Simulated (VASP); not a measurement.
# CF4 in VASP: further runs

The runs below take CF4 through single point, with LDA.

Everything below comes from runs of VASP 6.6.1. Logs are shortened: lines on timing, memory, paths and dates and some standing lists are left out, and cuts for length are marked.

## Step 1: The cell of the first run

The cell holds a disordered packing, 40 atoms: a = 9.286 Å, b = 9.286 Å, c = 9.286 Å, α = 90.00°, β = 90.00°, γ = 90.00°.

## Step 2: Single point, LDA

Input file INCAR:

```
ALGO = Normal ; EDIFF = 1E-6
ENCUT = 520 ; GGA = CA
ISIF = 2 ; ISMEAR = -1
LASPH = True ; LCHARG = False
LREAL = Auto ; LWAVE = False
NBANDS = 154 ; NELM = 80
PREC = Accurate ; SIGMA = 0.02
```

Input file KPOINTS:

```
k-points
0
Gamma
  1 1 1
```

Input file POSCAR:

```
CF4
1.0
    9.2862710000      0.0000000000      0.0000000000
    0.0000000000      9.2862710000      0.0000000000
    0.0000000000      0.0000000000      9.2862710000
C F
8 32
Direct
    0.3078846181      0.8633174716      0.5835603979
    0.5654261005      0.4996300453      0.3837816062
    0.5882662696      0.1833997737      0.9560242211
    0.8513104991      0.9197233206      0.5004699949
    0.9667712691      0.7281394222      0.8926080232
    0.1670961358      0.3299817548      0.7550178107
    1.0602748940      0.4160442873      0.3242528675
    0.4820557143      0.6848820156      0.9604393410
    0.1794692401      0.9369099825      0.5581465370
    0.3073138830      0.7426016320      0.5132199997
    0.4061587261      0.9558411552      0.5440504590
    0.3018972847      0.8513751106      0.7202029749
    0.6803376727      0.5306866448      0.3130643075
    0.4629199385      0.5954812217      0.3358937080
    0.5214256616      0.3748436805      0.3426456109
    0.5878786006      0.4953226112      0.5211887527
    0.6747703142      0.2951992247      0.9724247763
    0.6558283729      0.0696404402      0.8947509716
    0.5480886784      0.1313336645      1.0784307285
    0.4707163941      0.2205190867      0.8775212354
    0.7258457135      0.9256245053      0.4308618605
    0.8643943301      1.0349794875      0.5786822289
    0.8475845687      0.7992120842      0.5759685454
    0.9622269262      0.9245476467      0.4113168784
    1.0599626050      0.8213738324      0.8461092725
    1.0312966313      0.6438106318      0.9973217452
    0.8625852078      0.7976506393      0.9570795425
    0.9072856047      0.6563991079      0.7917063803
    0.0514738370      0.2565400041      0.7098543646
    0.1397654667      0.4645244577      0.7551901081
    0.1951698373      0.2878658183      0.8906589093
    0.2740820293      0.2932824166      0.6671999988
    1.0110732284      0.5467426053      0.3067646852
    0.9599332175      0.3196331445      0.2861643818
    1.1824229553      0.3865599012      0.2591567702
    1.0631285690      0.4132767609      0.4665274145
    0.4435041794      0.6496687422      0.8168510266
    0.5606986916      0.8061255158      0.9492830868
    0.3699762800      0.7085836715      1.0425713400
    0.5583403715      0.5748055382      1.0091994946
```

Potentials or basis: VASP PAW LDA potentials, release 64 (C, F).

Started as:

```console
$ cat potpaw_LDA.64/C/POTCAR potpaw_LDA.64/F/POTCAR > POTCAR
$ mpirun -np 1 vasp_gam > vasp.out
```

OUTCAR:

```text
EDIFF = 1E-6
   ENCUT = 520
   GGA = CA
   ISIF = 2
   ISMEAR = -1
   LASPH = True
   LREAL = Auto
   NELM = 80
   PREC = Accurate

 ion  position               nearest neighbor table
   1  0.308  0.863  0.584-  12 1.27  10 1.30  11 1.31   9 1.39
   2  0.565  0.500  0.384-  13 1.29  15 1.29  16 1.29  14 1.38
   3  0.588  0.183  0.956-  19 1.29  17 1.32  18 1.35  20 1.36
   4  0.851  0.920  0.500-  22 1.30  23 1.32  24 1.32  21 1.33
   5  0.967  0.728  0.893-  28 1.28  25 1.30  27 1.31  26 1.38
   6  0.167  0.330  0.755-  30 1.27  32 1.33  29 1.34  31 1.34
   7  0.060  0.416  0.324-  33 1.31  35 1.31  36 1.32  34 1.34
   8  0.482  0.685  0.960-  39 1.31  40 1.32  38 1.35  37 1.42
   9  0.179  0.937  0.558-   1 1.39
  10  0.307  0.743  0.513-   1 1.30
  11  0.406  0.956  0.544-   1 1.31
  12  0.302  0.851  0.720-   1 1.27
  13  0.680  0.531  0.313-   2 1.29
  14  0.463  0.595  0.336-   2 1.38
[... 24 lines left out ...]
  39  0.370  0.709  0.043-   8 1.31
  40  0.558  0.575  0.009-   8 1.32

  LATTYP: Found a simple cubic cell.
 ALAT       =     9.2862710000

  Lattice vectors:

 A1 = (   9.2862710000,   0.0000000000,   0.0000000000)
 A2 = (   0.0000000000,   9.2862710000,   0.0000000000)
 A3 = (   0.0000000000,   0.0000000000,   9.2862710000)

Analysis of symmetry for initial positions (statically):
=====================================================================
 Subroutine PRICEL returns:
 Original cell was already a primitive cell.

 Routine SETGRP: Setting up the symmetry group for a
 simple cubic supercell.

 Subroutine GETGRP returns: Found  1 space group operations
 (whereof  1 operations were pure point group operations)
 out of a pool of 48 trial point group operations.

The static configuration has the point symmetry C_1 .

Analysis of symmetry for dynamics (positions and initial velocities):
=====================================================================
 Subroutine PRICEL returns:
 Original cell was already a primitive cell.

 Routine SETGRP: Setting up the symmetry group for a
 simple cubic supercell.

 Subroutine GETGRP returns: Found  1 space group operations
 (whereof  1 operations were pure point group operations)
 out of a pool of 48 trial point group operations.

The dynamic configuration has the point symmetry C_1 .

 Subroutine INISYM returns: Found  1 space group operations
 (whereof  1 operations are pure point group operations),
 and found     1 'primitive' translations

----------------------------------------------------------------------------------------

                                     Primitive cell

  volume of cell :     800.8000

  direct lattice vectors                    reciprocal lattice vectors
     9.286271000  0.000000000  0.000000000     0.107685852  0.000000000  0.000000000
     0.000000000  9.286271000  0.000000000     0.000000000  0.107685852  0.000000000
     0.000000000  0.000000000  9.286271000     0.000000000  0.000000000  0.107685852

  length of vectors
     9.286271000  9.286271000  9.286271000     0.107685852  0.107685852  0.107685852

  position of ions in fractional coordinates (direct lattice)
     0.307884618  0.863317472  0.583560398
     0.565426100  0.499630045  0.383781606
     0.588266270  0.183399774  0.956024221
     0.851310499  0.919723321  0.500469995
     0.966771269  0.728139422  0.892608023
     0.167096136  0.329981755  0.755017811
[... 32 lines left out ...]
     0.369976280  0.708583672  0.042571340
     0.558340372  0.574805538  0.009199495

  ion indices of the primitive-cell ions
   primitive index   ion index
                 1           1
                 2           2
                 3           3
                 4           4
                 5           5
                 6           6
[... 32 lines left out ...]
                39          39
                40          40

----------------------------------------------------------------------------------------

 KPOINTS: k-points

Automatic generation of k-mesh.
 Grid dimensions read from file:
 generate k-points for:    1    1    1

 Generating k-lattice:

  Cartesian coordinates                     Fractional coordinates (reciprocal lattice)
     0.107685852  0.000000000  0.000000000     1.000000000  0.000000000  0.000000000
     0.000000000  0.107685852  0.000000000     0.000000000  1.000000000  0.000000000
     0.000000000  0.000000000  0.107685852     0.000000000  0.000000000  1.000000000

  Length of vectors
     0.107685852  0.107685852  0.107685852

  Shift w.r.t. Gamma in fractional coordinates (k-lattice)
     0.000000000  0.000000000  0.000000000

 Subroutine IBZKPT returns following result:
 ===========================================

 Found      1 irreducible k-points:

 Following reciprocal coordinates:
            Coordinates               Weight
  0.000000  0.000000  0.000000      1.000000
   k-points           NKPTS =      1   k-points in BZ     NKDIM =      1   number of bands    NBANDS=    154
   number of dos      NEDOS =    301   number of ions     NIONS =     40
   total plane-waves  NPLWV = 343000
   dimension x,y,z NGX =    70 NGY =   70 NGZ =   70
   dimension x,y,z NGXF=   140 NGYF=  140 NGZF=  140
   ions per type =               8  32
   NGX,Y,Z   is equivalent  to a cutoff of  12.53, 12.53, 12.53 a.u.
   NGXF,Y,Z  is equivalent  to a cutoff of  25.06, 25.06, 25.06 a.u.
 SYSTEM =  unknown system
   PREC   = accura    normal or accurate (medium, high low for compatibility)
   ISTART =      0    job   : 0-new  1-cont  2-samecut
   ICHARG =      2    charge: 1-file 2-atom 10-const
   ISPIN  =      1    spin polarized calculation?
   LNONCOLLINEAR =      F non collinear calculations
   LSORBIT =      F    spin-orbit coupling
   LASPH  =      T    aspherical Exc in radial PAW
   ENCUT  =  520.0 eV  38.22 Ry    6.18 a.u.  17.27 17.27 17.27*2*pi/ulx,y,z
   NELM   =     80;   NELMIN=  2; NELMDL= -5     # of ELM steps
   EDIFF  = 0.1E-05   stopping-criterion for ELM
   LREAL  =      T    real-space projection
   EDIFFG = 0.1E-04   stopping-criterion for IOM
   NSW    =      0    number of steps for IOM
   IBRION =     -1    ionic relax: 0-MD 1-quasi-New 2-CG
   NFREE  =      0    steps in history (QN), initial steepest desc. (CG)
   ISIF   =      2    stress and relaxation
   ISYM   =      2    0-nonsym 1-usesym 2-fastsym
   POTIM  = 0.5000    time-step for ionic-motion
   TEBEG  =    0.0;   TEEND  =   0.0 temperature during run
   PSTRESS=    0.0 pullay stress
   NELECT =     256.0000    total number of electrons
   NUPDOWN=      -1.0000    fix difference up-down
   EMIN   =  10.00;   EMAX   =-10.00  energy-range for DOS
   EFERMI =   0.00;   METHOD = LEGACY
   ISMEAR =    -1;   SIGMA  =   0.02  broadening in eV -4-tet -1-fermi 0-gaus
   EFERMI_NEDOS =   21; number of points for ismear=-14 and -15
   IALGO  =     38    algorithm
   IMIX   =      4    mixing-type and parameters
     AMIX     =   0.40;   BMIX     =  1.00
     AMIX_MAG =   1.60;   BMIX_MAG =  1.00
  volume/ion in A,a.u.               =      20.02       135.10
  Fermi-wavevector in a.u.,A,eV,Ry     =   1.119387  2.115334 17.048461  1.253027
  Thomas-Fermi vector in A             =   2.256025
   LORBIT       =      0    0 simple, 1 ext, 2 COOP (PROOUT), +10 PAW based schemes
   GGA     = CA    functional components
   LHFCALC =     F    Hartree Fock is set to
   AEXX    =    0.0000 exact exchange contribution
   IVDW    =     0    specifies the selected vdW correction
   LEPSILON=     F    determine dielectric tensor
   LRPA    =     F    only Hartree local field effects (RPA)
 non-spin polarized calculation
  energy-cutoff  :      520.00
  volume of cell :      800.80
 maximum number of plane-waves:     10816
 NGX is ok and might be reduce to    70
   NGX = 35   NGY = 35   NGZ = 35

 number of electron     255.9999924 magnetization

 Free energy of the ion-electron system (eV)
  ---------------------------------------------------
  ext. energy  EPLUGINS =         0.00000000
  ---------------------------------------------------
  free energy    TOTEN  =      -225.23855429 eV

  energy without entropy =     -225.23855429  energy(sigma->0) =     -225.23855429

 E-fermi :  -5.7633     XC(G=0):  -6.5094

 val. band max:       -6.2871416435   @ k =   0.0000   0.0000   0.0000
 cond. band min:       1.7993160267   @ k =   0.0000   0.0000   0.0000
 fundamental gap:      8.0864576701
 Fermi energy:        -5.7632632521

 k-point     1 :       0.0000    0.0000    0.0000
  band No.  band energies     occupation
      1     -31.9100      2.00000
      2     -31.7573      2.00000
      3     -31.6905      2.00000
      4     -31.5536      2.00000
      5     -31.5167      2.00000
      6     -31.4242      2.00000
[... 132 lines left out ...]
    139       4.8030      0.00000
    140       4.8474      0.00000
 [bands above 140 left out]

------------------------ aborting loop because EDIFF is reached ----------------------------------------

  FORCE on cell =-STRESS in cart. coord.  units (eV):
  Direction    XX          YY          ZZ          XY          YZ          ZX
  --------------------------------------------------------------------------------------
  -------------------------------------------------------------------------------------
  Total        3.4170803      5.1198492      8.2044655      1.5683761     -0.0426781     -1.6242216
  in kB        6.8366242     10.2433897     16.4148462      3.1378830     -0.0853870     -3.2496143
  external PRESSURE =      11.1649534 kB  Pullay stress =       0.0000000 kB

 VOLUME and BASIS-vectors are now :
 -----------------------------------------------------------------------------
  energy-cutoff  :      520.00
  volume of cell :      800.80
      direct lattice vectors                 reciprocal lattice vectors
     9.286271000  0.000000000  0.000000000     0.107685852  0.000000000  0.000000000
     0.000000000  9.286271000  0.000000000     0.000000000  0.107685852  0.000000000
     0.000000000  0.000000000  9.286271000     0.000000000  0.000000000  0.107685852

 POSITION                                       TOTAL-FORCE (eV/Angst)
 -----------------------------------------------------------------------------------
      2.85910      8.01700      5.41910        -3.241252      2.961421     -0.889280
      5.25070      4.63970      3.56390        -1.609217      0.823233     -1.573435
      5.46280      1.70310      8.87790        -0.194258     -1.111273     -1.261861
      7.90550      8.54080      4.64750        -0.309402      0.153317     -0.906940
      8.97770      6.76170      8.28900         0.266385      0.163053      2.895815
      1.55170      3.06430      7.01130        -0.376443     -2.851027      0.288164
[... 32 lines left out ...]
      3.43570      6.58010      0.39533        -0.176098     -0.169149     -0.279793
      5.18490      5.33780      0.08543        -0.033353      0.403601      0.128477
 -----------------------------------------------------------------------------------
    total drift:                               -0.004577      0.005616     -0.022380

  FREE ENERGIE OF THE ION-ELECTRON SYSTEM (eV)
  ---------------------------------------------------
  free  energy   TOTEN  =      -225.2385542854 eV

  energy  without entropy=     -225.2385542854  energy(sigma->0) =     -225.23855429
```

Run time: 2.4 min. Hardware: 1 thread of Intel Xeon Platinum 8488C (Sapphire Rapids), shared host; peak memory 0.49 GiB.

Results:

| Quantity | Value |
| --- | --- |
| Free energy | -225.2386 eV |
| Pressure | 1.1 GPa |
| Largest force | 4.480 eV/Å |
| Band gap on the k mesh | 8.09 eV |

Forces in eV/Å, atoms in the order of the input:
```
C   -3.241  2.961 -0.889
C   -1.609  0.823 -1.573
C   -0.194 -1.111 -1.262
C   -0.309  0.153 -0.907
C    0.266  0.163  2.896
C   -0.376 -2.851  0.288
C   -1.785 -0.394  1.179
C    0.463  0.146 -2.482
F    0.198 -0.632 -0.902
F    0.501 -0.499 -0.136
F    1.485 -0.346 -0.469
F    1.173 -1.181  2.490
F    2.293  0.773 -0.598
F    0.422 -0.142  1.294
F   -0.934 -2.394 -0.519
F   -0.132  0.901  1.289
F   -0.108 -0.159 -0.265
F    0.179  1.082 -0.839
F   -0.894  0.288  1.990
F    1.122 -0.098  0.379
F   -0.052  0.094 -0.518
F   -0.246  0.814  1.564
F    0.557 -0.079  0.324
F   -0.193 -0.878 -0.731
F    1.067  0.395 -0.697
F   -0.386  0.281 -1.416
F   -1.039  0.934  1.049
F    0.038 -1.918 -1.636
F   -0.201  0.061  0.104
F   -0.041  2.210 -0.291
F    0.245  0.088 -0.351
F    0.319  0.484  0.278
F    0.004  1.440 -2.313
F    0.280 -0.003 -0.674
F   -0.079  0.390  0.275
F    1.577 -1.363  1.481
F    0.184  0.237  2.360
F   -0.341 -0.904  0.380
F   -0.176 -0.169 -0.280
F   -0.033  0.404  0.128
```

Caveat: the k points lie up to 0.68 Å⁻¹ apart; the atoms stand as in a frame of molecular dynamics.

(Continued in part 2 of 2.)
